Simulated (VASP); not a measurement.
The system is CrRe.

```
Cr Re
1.0
     0.00000    3.03789    3.03789
     3.03789    0.00000    3.03789
     3.03789    3.03789    0.00000
Cr Re
2 2
Direct
  0.50000 0.50000 0.50000
  0.75000 0.75000 0.75000
  0.00000 0.00000 0.00000
  0.25000 0.25000 0.25000
```

* Program: VASP 6.6.1
* Task: relaxation of cell and atoms
* Functional: PBE
* Potentials or basis: VASP PAW PBE potentials, release 64 (Cr_pv, Re)
* Cutoff: 600 eV
* k mesh: 6 × 6 × 6
* Occupations: gaussian, width 0.1 eV
* Spin: no spin polarisation

At the start: pressure -11.5 GPa; volume 14.02 Å³/atom.

Task: Where does the relaxation end?

Result: Over 4 steps the energy falls by 20.6 meV/atom and the volume is 13.47 Å³/atom (-3.9 %); space group Fd-3m (No. 227, to 0.1 Å) before and after.

The path:
```csv
step,energy change (eV),largest force (eV/Å),pressure (GPa),volume (Å³)
1,0.0000,0.0000,-11.46,56.07
2,0.5867,0.0000,42.70,48.32
3,-0.0821,0.0000,-0.55,53.95
4,-0.0822,0.0000,-0.01,53.86
```

Final structure:
```cif
data_structure
_symmetry_space_group_name_H-M 'P 1'
_symmetry_Int_Tables_number 1
_cell_length_a 4.2391
_cell_length_b 4.2391
_cell_length_c 4.2391
_cell_angle_alpha 60.000
_cell_angle_beta 60.000
_cell_angle_gamma 60.000
_cell_volume 53.86
loop_
_atom_site_label
_atom_site_type_symbol
_atom_site_fract_x
_atom_site_fract_y
_atom_site_fract_z
_atom_site_occupancy
Cr1 Cr 0.50000 0.50000 0.50000 1
Cr2 Cr 0.75000 0.75000 0.75000 1
Re1 Re 0.00000 0.00000 0.00000 1
Re2 Re 0.25000 0.25000 0.25000 1
```

Caveat: the run has no spin polarisation.

The PBE cell relaxation behind this (4 atoms in its input) needed 5.2 min on one MPI rank of Intel Xeon 8259CL. Launch command: `mpirun -np 1 vasp_std > vasp.out`. The host was shared with other jobs, which can slow a run.
